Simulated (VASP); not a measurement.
A run of VASP 6.6.1:

The input INCAR:

```
  ALGO = Normal
  EDIFF = 1E-6
  ENCUT = 520
  GGA = CA
  ISIF = 2
  ISMEAR = -1
  LASPH = T
  LCHARG = T
  LELF = T
  LREAL = F
  LVHAR = T
  LWAVE = F
  NBANDS = 17
  NELM = 100
  PREC = Accurate
  SIGMA = 0.08
```

The input KPOINTS:

```
k-points
0
Gamma
  10 10 5
```

POSCAR

```
Sr
1.0
    4.3100002207      0.0000000000      0.0000000000
   -2.1550001104      3.7325696814      0.0000000000
    0.0000000000      0.0000000000      6.9090000000
Sr
2
Direct
    0.3333333333      0.6666666667      0.2500000000
    0.6666666667      0.3333333333      0.7500000000
```

Potentials or basis: VASP PAW LDA potentials, release 64 (Sr_sv).

Launch:

```bash
$ cat potpaw_LDA.64/Sr_sv/POTCAR > POTCAR
$ mpirun -np 1 vasp_std > vasp.out
```

Hardware: 1 thread of Intel Xeon 8481C (shared host).

Q: How long does it take, and how much memory?

A: It took 49 s on 1 thread of Intel Xeon 8481C (shared host), peak memory 0.22 GiB. Counts: scf iterations 11, k points 42.
